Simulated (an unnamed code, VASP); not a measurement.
# Rb2TeP2: VASP beside the unnamed code

```xyz
5
Lattice="4.3285 0.0000 0.0000 0.0000 5.0048 0.0000 0.0000 0.0000 10.0159" Properties=species:S:1:pos:R:3 pbc="T T T"
Rb    0.0000    2.5024    2.5609
Rb    0.0000    2.5024    7.4549
Te    0.0000    0.0000    5.0079
P     3.2433    0.0000    0.0000
P     1.0852    0.0000    0.0000
```

Alike in both runs: task relaxation of cell and atoms; functional PBE; k mesh 10 × 8 × 4; occupations gaussian, width 0.1 eV; no spin polarisation.

|  | VASP | unnamed code |
| --- | --- | --- |
| version | VASP 6.6.1 | unnamed code |
| potentials or method | VASP PAW PBE potentials, release 64 (Rb_sv, Te, P) | scalar-relativistic, plane waves, PAW |
| plane-wave cutoff (eV) | 600 | 420 |
| valence electrons in the cell | 34 | 44 |

|  | VASP | unnamed code | unnamed code less VASP |
| --- | --- | --- | --- |
| gap on the k mesh at the Fermi level, each at its own relaxed structure (eV) | none | none | - |
| relaxed volume (Å³/atom) | 43.89 | 43.84 | -0.055 |
| relaxed length of the cell vector where the two differ most in proportion (Å) | 5.044 | 5.035 | -0.0097 |

A gap of «none» marks a metal or a gap that the smearing closes. VASP's potentials hold 34 valence electrons a cell and the unnamed code's 44, so a difference there can come from the potentials and not from the codes.

Neither program's run includes spin-orbit coupling.

How long it took:

- unnamed code: 5.6 min of wall time on 1 thread of an Intel Xeon at 2.5 GHz (Skylake/Cascade Lake), started by `dft run input.yaml --threads 1 --pin off --max-ram 2560MiB --backend cpu --events-out ev --progress --plain --runs-dir out`.

Each run was timed once on a shared host, so it is rough. The unnamed code's time covers its whole relaxation, of 5 steps. The unnamed code was a development build.
